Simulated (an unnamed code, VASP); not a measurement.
# One calculation of Sc, two programs

```xyz
1
Lattice="0.0000 2.4666 1.9239 2.4666 0.0000 1.9239 2.4666 2.4666 0.0000" Properties=species:S:1:pos:R:3 pbc="T T T"
Sc    0.0000    0.0000    0.0000
```

Alike in both runs: task single point; functional r2SCAN; k mesh 20 × 20 × 20; occupations gaussian, width 0.15 eV; no spin polarisation.

|  | VASP | unnamed code |
| --- | --- | --- |
| version | VASP 6.6.1 | unnamed code |
| potentials or method | VASP PAW PBE potentials, release 64 (Sc_sv) | scalar-relativistic, plane waves, PAW |
| plane-wave cutoff (eV) | 520 | 500 |
| valence electrons in the cell | 11 | 11 |

VASP gave:

```
gap on the k mesh at the Fermi level (eV)                     : none
pressure (GPa)                                                : 4.4
traceless stress, the component that is largest in VASP (GPa) : 0.09
```

**Question.** Estimate the unnamed code's values.

**Answer.** gap on the k mesh at the Fermi level (eV): none; pressure (GPa): 4.2; traceless stress, the component that is largest in VASP (GPa): 0.07.

VASP's potentials were made for PBE, not for r2SCAN. A gap of «none» marks a metal or a gap that the smearing closes. With one functional, cell and mesh, what is left measures potentials, basis and numerics.

How long it took:

|  | VASP | unnamed code |
| --- | --- | --- |
| wall time | not given | 13 s |
| run on | 1 core | 1 thread |
| processor | Intel Xeon Platinum 8488C (Sapphire Rapids) | Arm Neoverse V2 |
| launch command | `mpirun -np 1 vasp_std > vasp.out` | `dft run input.yaml --threads 1 --pin off --max-ram 2560MiB --backend cpu --events-out ev --progress --plain --runs-dir out` |

Each run was timed once on a shared host, so it is rough. A run may also have computed things that aren't shown. The unnamed code was a development build.
